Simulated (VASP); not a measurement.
Set up this calculation in VASP 6.6.1, as the native input.

* Task: single point
* Functional: PBE
* Potentials or basis: VASP PAW PBE potentials, release 64 (Sc_sv)
* Cutoff: 500 eV
* k mesh: 9 × 9 × 9
* Occupations: fermi-dirac, width 0.05 eV
* Spin: no spin polarisation
* Dipole correction: no
* Further INCAR settings: ALGO = Normal; EDIFF = 1e-06; NBANDS = 12

The structure of Sc lies in POSCAR:

```
Sc
1.0
   -1.8790000000      1.8790000000      2.3805000000
    1.8790000000     -1.8790000000      2.3805000000
    1.8790000000      1.8790000000     -2.3805000000
Sc
1
Direct
    0.0000000000      0.0000000000      0.0000000000
```

One way to write it, as run:

INCAR

```
SYSTEM = Sc
PREC = Accurate
ENCUT = 500
EDIFF = 1E-6
ISMEAR = -1
SIGMA = 0.05
LREAL = .FALSE.
LASPH = .TRUE.
NELM = 120
ALGO = Normal
ISIF = 2
LWAVE = .FALSE.
LCHARG = .FALSE.
GGA = PE
NBANDS = 12
GGA_COMPAT = .FALSE.
```

KPOINTS

```
regular mesh
0
G
  9 9 9
  0 0 0
```

Potentials or basis: VASP PAW PBE potentials, release 64 (Sc_sv).

Command:

```console
$ cat potpaw_PBE.64/Sc_sv/POTCAR > POTCAR
$ mpirun -np 1 vasp_std > vasp.out
```

It gave:

```yaml
Pressure: -9.5 GPa
Band_gap_on_the_k_mesh: zero (an odd number of electrons rules out a gap without spin polarisation)
```

Caveat: the cell stands under tension.

Wall time 33 s on 1 thread of Intel(R) Xeon(R) Platinum 8259CL CPU @ 2.50GHz (Skylake/Cascade Lake) (shared host), peak memory 0.16 GiB.
